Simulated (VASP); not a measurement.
Input of a VASP 6.6.1 run:

Contents of INCAR:

```
PREC = Accurate
ENCUT = 600
EDIFF = 1E-6
ISMEAR = 0
SIGMA = 0.05
LREAL = False
LASPH = True
NELM = 120
ALGO = Normal
ISIF = 2
LWAVE = False
LCHARG = False
GGA = PE
NBANDS = 14
GGA_COMPAT = False
```

File KPOINTS:

```
regular mesh
0
Gamma
  8 8 8
```

The input POSCAR:

```
HfC
1.0
    0.0000000000      2.5227872847      2.5227872847
    2.5227872847      0.0000000000      2.5227872847
    2.5227872847      2.5227872847      0.0000000000
Hf C
1 1
Direct
    0.0000000000      0.0000000000      0.0000000000
    0.2500000000      0.2500000000      0.2500000000
```

Potentials or basis: VASP PAW PBE potentials, release 64 (Hf_pv, C).

Launch:

```console
$ cat potpaw_PBE.64/Hf_pv/POTCAR potpaw_PBE.64/C/POTCAR > POTCAR
$ mpirun -np 1 vasp_std > vasp.out
```

Problem. Estimate the pressure.

Solution. -0.6 GPa.

Problem. What does it give for the band gap on the k mesh?

Solution. 0.29 eV.

Caveat: spin-orbit coupling is left out, which moves the levels of the heavy elements. A k mesh can miss the band edges.

Run time: the PBE single point behind this (2 atoms in its input) took 14 s of wall time on one MPI rank of Intel Xeon 8481C. The host was shared, so the time is rough.
